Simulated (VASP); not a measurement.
# ZnSe in VASP: single point with PBE

Aim: the single point of ZnSe with PBE.

Everything below comes from runs of VASP 6.6.1. Logs are shortened: lines on timing, memory, paths and dates and some standing lists are left out, and cuts for length are marked.

### 1 The cell of the first run

The cell holds a slab with vacuum, 18 atoms: a = 4.054 Å, b = 5.733 Å, c = 30.215 Å, α = 90.00°, β = 90.00°, γ = 90.00°.

### 2 Single point, PBE

Input file INCAR:

```
PREC     = Accurate       # precision mode
ENCUT    = 400            # plane-wave cutoff, eV
EDIFF    = 1E-6           # SCF threshold, eV
ISMEAR   = 0              # smearing method
SIGMA    = 0.03           # smearing width, eV
LREAL    = False          # projectors in reciprocal space
LASPH    = True           # aspherical terms in the spheres
NELM     = 120            # most SCF steps
ALGO     = Normal         # electronic algorithm
ISIF     = 2              # what is computed and relaxed
LWAVE    = False          # write WAVECAR
LCHARG   = False          # write CHGCAR
LDIPOL   = True         
IDIPOL   = 3            
DIPOL    = 0.5 0.5 0.500
GGA      = PE             # functional
NBANDS   = 96             # bands
GGA_COMPAT= False        
NELMDL   = -8
```

Input file KPOINTS:

```
Automatic mesh
0
Gamma
  6 6 1
```

Input file POSCAR:

```
ZnSe
1.0
    4.0538030787      0.0000000000      0.0000000000
    0.0000000000      5.7329433128      0.0000000000
    0.0000000000      0.0000000000     30.2151989212
Zn Se
9 9
Direct
    0.0000000000      0.0607547454      0.2478883874
    0.5000000000      0.4862050823      0.2953029706
    0.0000000000     -0.0086049224      0.3669070143
    0.5000000000      0.4898458395      0.4324511131
    0.0000000000     -0.0082029717      0.5000003738
    0.5000000000      0.4898458397      0.5675496333
    0.0000000000     -0.0086049232      0.6330937293
    0.5000000000      0.4862050624      0.7046977779
    0.0000000000      0.0607547460      0.7521123577
    0.5000000000      0.2586080046      0.2263070708
    0.0000000000      0.7381646808      0.2996892954
    0.5000000000      0.2431407289      0.3649490560
    1.0000000000      0.7401903352      0.4332657768
    0.5000000000      0.2415940273      0.5000003732
    0.0000000000      0.7401903277      0.5667349695
    0.5000000000      0.2431407237      0.6350516920
    0.0000000000      0.7381646738      0.7003114493
    0.5000000000      0.2586080002      0.7736936759
```

Potentials or basis: VASP PAW PBE potentials, release 64 (Zn, Se).

Started as:

```console
> cat potpaw_PBE.64/Zn/POTCAR potpaw_PBE.64/Se/POTCAR > POTCAR
> mpirun -np 1 vasp_std > vasp.out
```

OUTCAR:

```text
PREC = Accurate
   ENCUT = 400
   EDIFF = 1E-6
   ISMEAR = 0
   LREAL = False
   LASPH = True
   NELM = 120
   ISIF = 2
   GGA = PE
   NELMDL = -8

 ion  position               nearest neighbor table
   1  0.000  0.061  0.248-  10 2.41  10 2.41  11 2.42
   2  0.500  0.486  0.295-  10 2.46  11 2.49  11 2.49  12 2.52
   3  0.000  0.991  0.367-  13 2.47  12 2.49  12 2.49  11 2.50
   4  0.500  0.490  0.432-  12 2.48  13 2.48  13 2.48  14 2.49
   5  0.000  0.992  0.500-  15 2.48  13 2.48  14 2.48  14 2.48
   6  0.500  0.490  0.568-  16 2.48  15 2.48  15 2.48  14 2.49
   7  0.000  0.991  0.633-  15 2.47  16 2.49  16 2.49  17 2.50
   8  0.500  0.486  0.705-  18 2.46  17 2.49  17 2.49  16 2.52
   9  0.000  0.061  0.752-  18 2.41  18 2.41  17 2.42
  10  0.500  0.259  0.226-   1 2.41   1 2.41   2 2.46
  11  0.000  0.738  0.300-   1 2.42   2 2.49   2 2.49   3 2.50
  12  0.500  0.243  0.365-   4 2.48   3 2.49   3 2.49   2 2.52
  13  0.000  0.740  0.433-   3 2.47   5 2.48   4 2.48   4 2.48
  14  0.500  0.242  0.500-   5 2.48   5 2.48   4 2.49   6 2.49
  15  0.000  0.740  0.567-   7 2.47   5 2.48   6 2.48   6 2.48
  16  0.500  0.243  0.635-   6 2.48   7 2.49   7 2.49   8 2.52
  17  0.000  0.738  0.700-   9 2.42   8 2.49   8 2.49   7 2.50
  18  0.500  0.259  0.774-   9 2.41   9 2.41   8 2.46

  LATTYP: Found a simple orthorhombic cell.
 ALAT       =     4.0538030787
 B/A-ratio  =     1.4142135672
 C/A-ratio  =     7.4535438290

  Lattice vectors:

 A1 = (   4.0538030787,   0.0000000000,   0.0000000000)
 A2 = (   0.0000000000,   5.7329433128,   0.0000000000)
 A3 = (   0.0000000000,   0.0000000000,  30.2151989212)

Analysis of symmetry for initial positions (statically):
=====================================================================
 Subroutine PRICEL returns:
 Original cell was already a primitive cell.

 Routine SETGRP: Setting up the symmetry group for a
 simple orthorhombic supercell.

 Subroutine GETGRP returns: Found  4 space group operations
 (whereof  4 operations were pure point group operations)
 out of a pool of  8 trial point group operations.

The static configuration has the point symmetry C_2v.

Analysis of symmetry for dynamics (positions and initial velocities):
=====================================================================
 Subroutine PRICEL returns:
 Original cell was already a primitive cell.

 Routine SETGRP: Setting up the symmetry group for a
 simple orthorhombic supercell.

 Subroutine GETGRP returns: Found  4 space group operations
 (whereof  4 operations were pure point group operations)
 out of a pool of  8 trial point group operations.

The dynamic configuration has the point symmetry C_2v.

 Subroutine INISYM returns: Found  4 space group operations
 (whereof  4 operations are pure point group operations),
 and found     1 'primitive' translations

----------------------------------------------------------------------------------------

                                     Primitive cell

  volume of cell :     702.2080

  direct lattice vectors                    reciprocal lattice vectors
     4.053803079  0.000000000  0.000000000     0.246681938  0.000000000  0.000000000
     0.000000000  5.732943313  0.000000000     0.000000000  0.174430471  0.000000000
     0.000000000  0.000000000 30.215198921     0.000000000  0.000000000  0.033095926

  length of vectors
     4.053803079  5.732943313 30.215198921     0.246681938  0.174430471  0.033095926

  position of ions in fractional coordinates (direct lattice)
     0.000000000  0.060754745  0.247888387
     0.500000000  0.486205082  0.295302971
     0.000000000  0.991395078  0.366907014
     0.500000000  0.489845839  0.432451113
     0.000000000  0.991797028  0.500000374
     0.500000000  0.489845840  0.567549633
[... 10 lines left out ...]
     0.000000000  0.738164674  0.700311449
     0.500000000  0.258608000  0.773693676

  ion indices of the primitive-cell ions
   primitive index   ion index
                 1           1
                 2           2
                 3           3
                 4           4
                 5           5
                 6           6
[... 10 lines left out ...]
                17          17
                18          18

----------------------------------------------------------------------------------------

 KPOINTS: Automatic mesh

Automatic generation of k-mesh.
 Grid dimensions read from file:
 generate k-points for:    6    6    1

 Generating k-lattice:

  Cartesian coordinates                     Fractional coordinates (reciprocal lattice)
     0.041113656  0.000000000  0.000000000     0.166666667  0.000000000  0.000000000
     0.000000000  0.029071745  0.000000000     0.000000000  0.166666667  0.000000000
     0.000000000  0.000000000  0.033095926     0.000000000  0.000000000  1.000000000

  Length of vectors
     0.041113656  0.029071745  0.033095926

  Shift w.r.t. Gamma in fractional coordinates (k-lattice)
     0.000000000  0.000000000  0.000000000

 Subroutine IBZKPT returns following result:
 ===========================================

 Found     16 irreducible k-points:

 Following reciprocal coordinates:
            Coordinates               Weight
  0.000000  0.000000  0.000000      1.000000
  0.166667  0.000000  0.000000      2.000000
  0.333333  0.000000  0.000000      2.000000
  0.500000  0.000000  0.000000      1.000000
  0.000000  0.166667  0.000000      2.000000
  0.166667  0.166667  0.000000      4.000000
[... 8 lines left out ...]
  0.333333  0.500000  0.000000      2.000000
  0.500000  0.500000  0.000000      1.000000
   k-points           NKPTS =     16   k-points in BZ     NKDIM =     16   number of bands    NBANDS=     96
   number of dos      NEDOS =    301   number of ions     NIONS =     18
   total plane-waves  NPLWV = 224000
   dimension x,y,z NGX =    28 NGY =   40 NGZ =  200
   dimension x,y,z NGXF=    56 NGYF=   80 NGZF=  400
   ions per type =               9   9
   NGX,Y,Z   is equivalent  to a cutoff of  11.48, 11.60, 11.00 a.u.
   NGXF,Y,Z  is equivalent  to a cutoff of  22.97, 23.20, 22.01 a.u.
 SYSTEM =  unknown system
   PREC   = accura    normal or accurate (medium, high low for compatibility)
   ISTART =      0    job   : 0-new  1-cont  2-samecut
   ICHARG =      2    charge: 1-file 2-atom 10-const
   ISPIN  =      1    spin polarized calculation?
   LNONCOLLINEAR =      F non collinear calculations
   LSORBIT =      F    spin-orbit coupling
   LASPH  =      T    aspherical Exc in radial PAW
   ENCUT  =  400.0 eV  29.40 Ry    5.42 a.u.   6.61  9.35 49.27*2*pi/ulx,y,z
   NELM   =    120;   NELMIN=  2; NELMDL= -8     # of ELM steps
   EDIFF  = 0.1E-05   stopping-criterion for ELM
   LREAL  =      F    real-space projection
   EDIFFG = 0.1E-04   stopping-criterion for IOM
   NSW    =      0    number of steps for IOM
   IBRION =     -1    ionic relax: 0-MD 1-quasi-New 2-CG
   NFREE  =      0    steps in history (QN), initial steepest desc. (CG)
   ISIF   =      2    stress and relaxation
   ISYM   =      2    0-nonsym 1-usesym 2-fastsym
   POTIM  = 0.5000    time-step for ionic-motion
   TEBEG  =    0.0;   TEEND  =   0.0 temperature during run
   PSTRESS=    0.0 pullay stress
   NELECT =     162.0000    total number of electrons
   NUPDOWN=      -1.0000    fix difference up-down
   EMIN   =  10.00;   EMAX   =-10.00  energy-range for DOS
   EFERMI =   0.00;   METHOD = LEGACY
   ISMEAR =     0;   SIGMA  =   0.03  broadening in eV -4-tet -1-fermi 0-gaus
   EFERMI_NEDOS =   21; number of points for ismear=-14 and -15
   IALGO  =     38    algorithm
   IMIX   =      4    mixing-type and parameters
     AMIX     =   0.40;   BMIX     =  1.00
     AMIX_MAG =   1.60;   BMIX_MAG =  1.00
  volume/ion in A,a.u.               =      39.01       263.26
  Fermi-wavevector in a.u.,A,eV,Ry     =   1.004056  1.897391 13.716419  1.008128
  Thomas-Fermi vector in A             =   2.136647
   LORBIT       =      0    0 simple, 1 ext, 2 COOP (PROOUT), +10 PAW based schemes
   GGA     = PE    functional components
   LHFCALC =     F    Hartree Fock is set to
   AEXX    =    0.0000 exact exchange contribution
   IVDW    =     0    specifies the selected vdW correction
   LEPSILON=     F    determine dielectric tensor
   LRPA    =     F    only Hartree local field effects (RPA)
 non-spin polarized calculation
 Gauss-broadening in eV      SIGMA  =   0.03
  energy-cutoff  :      400.00
  volume of cell :      702.21
 maximum number of plane-waves:     12802
 NGX is ok and might be reduce to    28
   NGX = 13   NGY = 19   NGZ = 99

 number of electron     162.0000133 magnetization

 dipolmoment           0.000000      0.000000     -0.001112 electrons x Angstroem

 Free energy of the ion-electron system (eV)
  ---------------------------------------------------
  ext. energy  EPLUGINS =         0.00000000
  ---------------------------------------------------
  free energy    TOTEN  =       -53.37629391 eV

  energy without entropy =      -53.37629391  energy(sigma->0) =      -53.37629391

 E-fermi :  -1.3149     XC(G=0):  -5.9555

 val. band max:       -1.4618419897   @ k =   0.0000   0.0000   0.0000
 cond. band min:       0.0245492619   @ k =   0.0000   0.0000   0.0000
 fundamental gap:      1.4863912515
 Fermi energy:        -1.3149258243

 k-point     1 :       0.0000    0.0000    0.0000
  band No.  band energies     occupation
      1     -14.4469      2.00000
      2     -14.3224      2.00000
      3     -14.1415      2.00000
      4     -13.9084      2.00000
      5     -13.6774      2.00000
      6     -13.5523      2.00000
[... 85 lines left out ...]
     92       2.7542      0.00000
     93       3.4434      0.00000

 k-point     2 :       0.1667    0.0000    0.0000
  band No.  band energies     occupation
      1     -14.3378      2.00000
      2     -14.2192      2.00000
      3     -14.0490      2.00000
      4     -13.8330      2.00000
      5     -13.6237      2.00000
      6     -13.5250      2.00000
[... 1429 lines left out ...]
     92       3.7210      0.00000
     93       4.0761      0.00000
 [bands above 93 left out]

------------------------ aborting loop because EDIFF is reached ----------------------------------------

 vacuum level on the upper side and lower side of the slab       (xc-potential included)        -0.173        -0.164

  FORCE on cell =-STRESS in cart. coord.  units (eV):
  Direction    XX          YY          ZZ          XY          YZ          ZX
  --------------------------------------------------------------------------------------
  -------------------------------------------------------------------------------------
  Total       -1.3753424     -0.4991250     -0.0794344      0.0000000      0.0000000      0.0000000
  in kB       -3.1380196     -1.1388177     -0.1812398      0.0000000      0.0000000      0.0000000
  external PRESSURE =      -1.4860257 kB  Pullay stress =       0.0000000 kB

 VOLUME and BASIS-vectors are now :
 -----------------------------------------------------------------------------
  energy-cutoff  :      400.00
  volume of cell :      702.21
      direct lattice vectors                 reciprocal lattice vectors
     4.053803079  0.000000000  0.000000000     0.246681938  0.000000000  0.000000000
     0.000000000  5.732943313  0.000000000     0.000000000  0.174430471  0.000000000
     0.000000000  0.000000000 30.215198921     0.000000000  0.000000000  0.033095926

 POSITION                                       TOTAL-FORCE (eV/Angst)
 -----------------------------------------------------------------------------------
      0.00000      0.34830      7.49000         0.000000     -0.003468     -0.004411
      2.02690      2.78739      8.92264        -0.000000      0.003492      0.003059
      0.00000      5.68361     11.08617         0.000000     -0.001461     -0.002009
      2.02690      2.80826     13.06660         0.000000     -0.002094      0.000683
      0.00000      5.68592     15.10761         0.000000     -0.001289      0.000000
      2.02690      2.80826     17.14863         0.000000     -0.002094     -0.000683
[... 10 lines left out ...]
      0.00000      4.23186     21.16005         0.000000     -0.007612     -0.003383
      2.02690      1.48259     23.37731         0.000000      0.010967      0.030716
 -----------------------------------------------------------------------------------
    total drift:                                0.000000     -0.005335     -0.131007

  FREE ENERGIE OF THE ION-ELECTRON SYSTEM (eV)
  ---------------------------------------------------
  free  energy   TOTEN  =       -53.3762939094 eV

  energy  without entropy=      -53.3762939094  energy(sigma->0) =      -53.37629391

 vacuum level on the upper side and lower side of the slab         4.064         4.073
```

Run time: 30 min. Hardware: 1 thread of Intel Xeon Platinum 8488C (Sapphire Rapids), shared host; peak memory 0.82 GiB.

What came out:

* Free energy: -53.3763 eV
* Largest force: 0.033 eV/Å
* Band gap on the k mesh: 1.49 eV

Forces in eV/Å, atoms in the order of the input:
```
Zn   0.000 -0.003 -0.004
Zn   0.000  0.003  0.003
Zn   0.000 -0.001 -0.002
Zn   0.000 -0.002  0.001
Zn   0.000 -0.001  0.000
Zn   0.000 -0.002 -0.001
Zn   0.000 -0.001  0.002
Zn   0.000  0.003 -0.003
Zn   0.000 -0.003  0.004
Se   0.000  0.011 -0.031
Se   0.000 -0.008  0.003
Se   0.000  0.001 -0.002
Se   0.000 -0.001  0.001
Se   0.000  0.001  0.000
Se   0.000 -0.001 -0.001
Se   0.000  0.001  0.002
Se   0.000 -0.008 -0.003
Se   0.000  0.011  0.031
```
